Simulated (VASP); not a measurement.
Crystal: FeAu.

```
Au Fe
1.0
     1.41175    0.81507    4.46945
    -1.41175    0.81507    4.46945
     0.00000   -1.63015    4.46945
Au Fe
1 1
Direct
  0.00000 0.00000 0.00000
  0.50000 0.50000 0.50000
```

```yaml
Program: VASP 6.6.1
Task: relaxation of cell and atoms
Functional: PBEsol
Potentials_or_basis: VASP PAW PBE potentials, release 64 (Au, Fe)
Cutoff: 600 eV
k_mesh: 11 × 11 × 11
Occupations: fermi-dirac, width 0.05 eV
Spin: collinear spin, ferromagnetic start
Starting_moments: "[0.0, 3.0] μB"
```

At the start: pressure -8.9 GPa; volume 15.43 Å³/atom.

**Question.** Where does the relaxation end?

**Answer.** Over 6 steps the energy falls by 26.8 meV/atom and the volume is 14.54 Å³/atom (-5.8 %); space group R-3m (No. 166, to 0.1 Å) before and after; moment 2.84 μB per cell.

The path:
| step | energy change (eV) | largest force (eV/Å) | pressure (GPa) | volume (Å³) |
| --- | --- | --- | --- | --- |
| 1 | 0.0000 | 0.0000 | -8.94 | 30.86 |
| 2 | 0.0272 | 0.0000 | 14.53 | 27.17 |
| 3 | -0.0534 | 0.0000 | -0.13 | 29.10 |
| 4 | -0.0534 | 0.0000 | 0.07 | 29.07 |
| 5 | -0.0536 | 0.0000 | 0.06 | 29.07 |
| 6 | -0.0536 | 0.0000 | 0.05 | 29.07 |

Final structure:
```yaml
crystal:
  lattice:
    - [1.38081, 0.79721, 4.40184]
    - [-1.38081, 0.79721, 4.40184]
    - [0.00000, -1.59443, 4.40184]
  atoms:
    - { symbol: Au, position: [0.00000, 0.00000, 0.00000] }
    - { symbol: Fe, position: [0.50000, 0.50000, 0.50000] }
```

Caveat: the PAW data sets were made with another functional, which shifts forces and pressure a little.

Time and hardware: the PBEsol cell relaxation behind this (2 atoms in its input) needed 21 min of wall time on one MPI rank of Intel Xeon Platinum 8259CL (Skylake/Cascade Lake). The command was `mpirun -np 1 vasp_std > vasp.out`. The host was shared with other jobs.
